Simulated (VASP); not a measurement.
# Ti (P6_3/mmc) in VASP: settings compared, part 2 of 2

VASP 6.6.1. The steps go on from the part before.

**4. Elastic constants, PBEsol**

Contents of INCAR:

```
PREC     = Accurate       # precision mode
ENCUT    = 550            # plane-wave cutoff, eV
EDIFF    = 1E-8           # SCF threshold, eV
ISMEAR   = -1             # smearing method
SIGMA    = 0.05           # smearing width, eV
LREAL    = F              # projectors in reciprocal space
LASPH    = T              # aspherical terms in the spheres
NELM     = 300            # most SCF steps
ALGO     = All            # electronic algorithm
ISIF     = 3              # what is computed and relaxed
LWAVE    = F              # write WAVECAR
LCHARG   = T              # write CHGCAR
GGA      = PS             # functional
NBANDS   = 19             # bands
IBRION   = 6              # ionic algorithm
NFREE    = 2            
POTIM    = 0.015          # step
NSW      = 1              # ionic steps
GGA_COMPAT= F            
ISEARCH  = 1            
KPAR     = 4
```

Contents of KPOINTS:

```
Automatic mesh
0
Gamma
  10 10 6
```

Contents of POSCAR:

```
Ti
1.0
    2.9500000000      0.0000000000      0.0000000000
   -1.4750000000      2.5547749412      0.0000000000
    0.0000000000      0.0000000000      4.6800000000
Ti
2
Direct
    0.6666666667      0.3333333333      0.7500000000
    0.3333333333      0.6666666667      0.2500000000
```

Potentials or basis: VASP PAW PBE potentials, release 64 (Ti_sv).

Started as:

```console
$ cat potpaw_PBE.64/Ti_sv/POTCAR > POTCAR
$ mpirun -np 4 vasp_std > vasp.out
```

OUTCAR:

```text
PREC = Accurate
   ENCUT = 550
   EDIFF = 1E-8
   ISMEAR = -1
   LREAL = F
   LASPH = T
   NELM = 300
   ISIF = 3
   GGA = PS
   IBRION = 6
   NFREE = 2
   POTIM = 0.015
   NSW = 1

 ion  position               nearest neighbor table
   1  0.667  0.333  0.750-   2 2.89   2 2.89   2 2.89   2 2.89   2 2.89   2 2.89
   2  0.333  0.667  0.250-   1 2.89   1 2.89   1 2.89   1 2.89   1 2.89   1 2.89

  LATTYP: Found a hexagonal cell.
 ALAT       =     2.9500000000
 C/A-ratio  =     1.5864406780

  Lattice vectors:

 A1 = (   2.9500000000,   0.0000000000,   0.0000000000)
 A2 = (  -1.4750000000,   2.5547749412,   0.0000000000)
 A3 = (   0.0000000000,   0.0000000000,   4.6800000000)

Analysis of symmetry for initial positions (statically):
=====================================================================
 Subroutine PRICEL returns:
 Original cell was already a primitive cell.

 Routine SETGRP: Setting up the symmetry group for a
 hexagonal supercell.

 Subroutine GETGRP returns: Found 24 space group operations
 (whereof 12 operations were pure point group operations)
 out of a pool of 24 trial point group operations.

The static configuration has the point symmetry D_3d.
 The point group associated with its full space group is D_6h.

Analysis of symmetry for dynamics (positions and initial velocities):
=====================================================================
 Subroutine PRICEL returns:
 Original cell was already a primitive cell.

 Routine SETGRP: Setting up the symmetry group for a
 hexagonal supercell.

 Subroutine GETGRP returns: Found 24 space group operations
 (whereof 12 operations were pure point group operations)
 out of a pool of 24 trial point group operations.

The dynamic configuration has the point symmetry D_3d.
 The point group associated with its full space group is D_6h.

 Subroutine INISYM returns: Found 24 space group operations
 (whereof 12 operations are pure point group operations),
 and found     1 'primitive' translations

----------------------------------------------------------------------------------------

                                     Primitive cell

  volume of cell :      35.2712

  direct lattice vectors                    reciprocal lattice vectors
     2.950000000  0.000000000  0.000000000     0.338983051  0.195711956  0.000000000
    -1.475000000  2.554774941  0.000000000     0.000000000  0.391423911  0.000000000
     0.000000000  0.000000000  4.680000000     0.000000000  0.000000000  0.213675214

  length of vectors
     2.950000000  2.950000000  4.680000000     0.391423911  0.391423911  0.213675214
[... 239 lines left out ...]

 number of electron      24.0000001 magnetization

------------------------ aborting loop because EDIFF is reached ----------------------------------------
[... 67 lines left out ...]
--------------------------------------- Ionic step       17  -------------------------------------------

 number of electron      24.0000001 magnetization

 Free energy of the ion-electron system (eV)
  ---------------------------------------------------
  ext. energy  EPLUGINS =         0.00000000
  ---------------------------------------------------
  free energy    TOTEN  =       -16.64876443 eV

  energy without entropy =      -16.62878872  energy(sigma->0) =      -16.63877658

 E-fermi :   8.0378     XC(G=0): -11.5624

 val. band max:        8.0338213121   @ k =   0.0000   0.0000   0.3333
 cond. band min:       8.0560088087   @ k =   0.3000   0.3000   0.3333
 fundamental gap:      0.0221874966
 Fermi energy:         8.0378443384

 k-point     1 :       0.0000    0.0000    0.0000
  band No.  band energies     occupation
      1     -48.6062      2.00000
      2     -48.4757      2.00000
      3     -25.2815      2.00000
      4     -24.6583      2.00000
      5     -24.6583      2.00000
      6     -24.5994      2.00000
[... 505 lines left out ...]
      6     -24.8005      2.00000
[... 11 lines left out ...]
     18      11.4177      0.00000
     19      12.1278      0.00000

 [... further k-points ...]

------------------------ aborting loop because EDIFF is reached ----------------------------------------

  FORCE on cell =-STRESS in cart. coord.  units (eV):
  Direction    XX          YY          ZZ          XY          YZ          ZX
  --------------------------------------------------------------------------------------
  -------------------------------------------------------------------------------------
  Total       -1.2604890     -1.2604890     -1.3710354      0.0000000      0.0000000      0.0000000
  in kB      -57.2570725    -57.2570725    -62.2785866      0.0000000      0.0000000      0.0000000
  external PRESSURE =     -58.9309105 kB  Pullay stress =       0.0000000 kB
[... 17 lines left out ...]
  FREE ENERGIE OF THE ION-ELECTRON SYSTEM (eV)
  ---------------------------------------------------
  free  energy   TOTEN  =       -16.6487644264 eV

  energy  without entropy=      -16.6287887760  energy(sigma->0) =      -16.63877660

 INTERNAL STRAIN TENSORS FROM STRAINED CELLS
 ============================================

 INTERNAL STRAIN TENSOR FOR ION    1 for displacements in x,y,z  (eV/Angst):
          X           Y           Z          XY          YZ          ZX
  --------------------------------------------------------------------------------
  x     0.00000     0.00000     0.00000     2.36920    -0.00000    -0.00000
  y     2.37098    -2.36440    -0.00000    -0.00012     0.00026    -0.00098
  z     0.00000     0.00000     0.00000     0.00000    -0.00588     0.00000

 INTERNAL STRAIN TENSORS FROM DISPLACED ATOMS
 ============================================

 INTERNAL STRAIN TENSOR FOR ION    1 for displacements in x,y,z  (eV/Angst):
          X           Y           Z          XY          YZ          ZX
  --------------------------------------------------------------------------------
  x    -0.00000     0.00000     0.00000     2.36641     0.00000     0.00000
  y     2.36641    -2.36641     0.00000     0.00000     0.00000     0.00000
  z     0.00000     0.00000     0.00000     0.00000     0.00000     0.00000

 INTERNAL STRAIN TENSOR FOR ION    2 for displacements in x,y,z  (eV/Angst):
          X           Y           Z          XY          YZ          ZX
  --------------------------------------------------------------------------------
  x     0.00000     0.00000     0.00000    -2.36641     0.00000     0.00000
  y    -2.36641     2.36641    -0.00000     0.00000     0.00000     0.00000
  z     0.00000    -0.00000     0.00000     0.00000     0.00000     0.00000

 Eigenvectors and eigenvalues of the dynamical matrix
 ----------------------------------------------------

   1 f  =    4.789814 THz    30.095289 2PiTHz  159.770995 cm-1    19.809070 meV
             X         Y         Z           dx          dy          dz
      1.475000  0.851592  3.510000     0.000000   -0.000000    0.707107
     -0.000000  1.703183  1.170000    -0.000000   -0.000000   -0.707107
[... 16 lines left out ...]
   5 f  =    0.000000 THz     0.000000 2PiTHz    0.000001 cm-1     0.000000 meV
             X         Y         Z           dx          dy          dz
      1.475000  0.851592  3.510000     0.700072    0.003599   -0.099431
     -0.000000  1.703183  1.170000     0.700072    0.003599   -0.099431

   6 f/i=    0.000000 THz     0.000000 2PiTHz    0.000001 cm-1     0.000000 meV
             X         Y         Z           dx          dy          dz
      1.475000  0.851592  3.510000     0.041718   -0.652147    0.270118
     -0.000000  1.703183  1.170000     0.041718   -0.652147    0.270118

--------------------------------------------------------------------------------------------------------

 ELASTIC MODULI CONTR FROM IONIC RELAXATION (kBar)
 Direction    XX          YY          ZZ          XY          YZ          ZX
 --------------------------------------------------------------------------------
 XX        -168.6382    168.6382     -0.0000     -0.0000      0.0000      0.0000
 YY         168.6382   -168.6382      0.0000      0.0000      0.0000      0.0000
 ZZ          -0.0000      0.0000     -0.0000     -0.0000      0.0000      0.0000
 XY          -0.0000      0.0000     -0.0000   -168.6382      0.0000      0.0000
 YZ           0.0000      0.0000      0.0000      0.0000      0.0000      0.0000
 ZX           0.0000      0.0000      0.0000      0.0000      0.0000      0.0000
 --------------------------------------------------------------------------------

 TOTAL ELASTIC MODULI (kBar)
 Direction    XX          YY          ZZ          XY          YZ          ZX
 --------------------------------------------------------------------------------
 XX        1561.7744    792.5640    715.3769     -0.0000      0.0000      0.0000
 YY         792.5640   1561.7744    715.3769      0.0000      0.0000     -0.0000
 ZZ         715.3769    715.3769   1653.9385     -0.0000      0.0000      0.0000
 XY          -0.0000      0.0000     -0.0000    384.6052      0.0000     -0.0000
 YZ           0.0000      0.0000      0.0000     -0.0000    373.0978      0.0000
 ZX           0.0000      0.0000      0.0000      0.0000      0.0000    373.0977
 --------------------------------------------------------------------------------
```

Wall time 13 min (4 MPI ranks of Intel Xeon 6975P-C (Granite Rapids), shared host); peak memory 0.58 GiB.

Results:

| Item | Value |
| --- | --- |
| Voigt bulk modulus | 97 GPa |
| Highest phonon frequency at Γ | 160 cm⁻¹ |

Phonon frequencies in cm⁻¹ (negative: imaginary):
```csv
q point,frequencies
"(0.000, 0.000, 0.000)",0 0 0 131 131 160
```

Elastic tensor in Voigt notation (GPa, in the Cartesian axes of the cell as first typed):
```
150  74  66   0   0   0
 74 150  66   0   0   0
 66  66 159   0   0   0
  0   0   0  37   0   0
  0   0   0   0  37   0
  0   0   0   0   0  38
```

Clamped-ion elastic tensor (GPa):
```
167  57  66   0   0   0
 57 167  66   0   0   0
 66  66 159   0   0   0
  0   0   0  37   0   0
  0   0   0   0  37   0
  0   0   0   0   0  55
```

Note on the elastic constants: the pressures along x, y and z are −5.7, −5.7 and −6.2 GPa, from OUTCAR's first "in kB" line. That line isn't among those quoted here. By the convention of its IBRION = 6 tables, VASP leaves the pressure out of the nine constants of the upper-left block (C11, C12, …, C33). The slopes of stress against strain, which give the moduli and decide stability, include it. So each of those nine had the mean of the pressures along its two axes added, and the others, such as C44, are unchanged. For a stress that isn't hydrostatic this is approximate, and the constants may still be off by about 0.52 GPa. That makes C11 150 GPa in place of 156, and the Voigt bulk modulus 97 GPa in place of 102. The table in the OUTCAR excerpt is as VASP printed it.

Caveat: the cell is under stress, which shifts elastic constants; the PAW data sets were made with another functional, which shifts forces and pressure a little.
